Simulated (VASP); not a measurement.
Crystal: CuO.

```
Cu O
1.0
     0.00000    2.10235    2.10235
     2.10235    0.00000    2.10235
     2.10235    2.10235    0.00000
Cu O
1 1
Direct
  0.02950 0.02810 0.90803
  0.47050 0.47190 0.59197
```

Base run:

```yaml
Program: VASP 6.6.1
Functional: BLYP
Potentials_or_basis: VASP PAW PBE potentials, release 64 (Cu, O)
Cutoff: 520 eV
k_mesh: 11 × 11 × 11
Occupations: fermi-dirac, width 0.05 eV
Spin: no spin polarisation
```

Its results: band gap on the k mesh zero (an odd number of electrons rules out a gap without spin polarisation); pressure 32.5 GPa; largest force 1.271 eV/Å.

**Question.** The run is repeated on the same cell with these changes: functional from BLYP to PBEsol. What comes out?

**Answer.** Band gap on the k mesh zero (an odd number of electrons rules out a gap without spin polarisation); pressure 14.5 GPa; largest force 1.014 eV/Å.

PBEsol binds more tightly than BLYP, so the same cell stands under less pressure.

Caveats: the cell stands under pressure; the PAW data sets were made with another functional, which shifts forces and pressure a little; an odd number of electrons without spin polarisation forces a metal; a magnetic or distorted state may lie lower; semilocal functionals often make such compounds metallic where correlation or magnetic order opens a gap, which also shifts bond lengths.

Wall-clock times with 2 atoms in the input: BLYP single point, 2.2 min; PBEsol single point, 2.2 min. They ran on one MPI rank of Intel Xeon Platinum 8375C (Ice Lake). Launch command: `mpirun -np 1 vasp_std > vasp.out`. The times give a sense of scale, and aren't a controlled comparison. The hosts were shared with other jobs, which can slow a run.
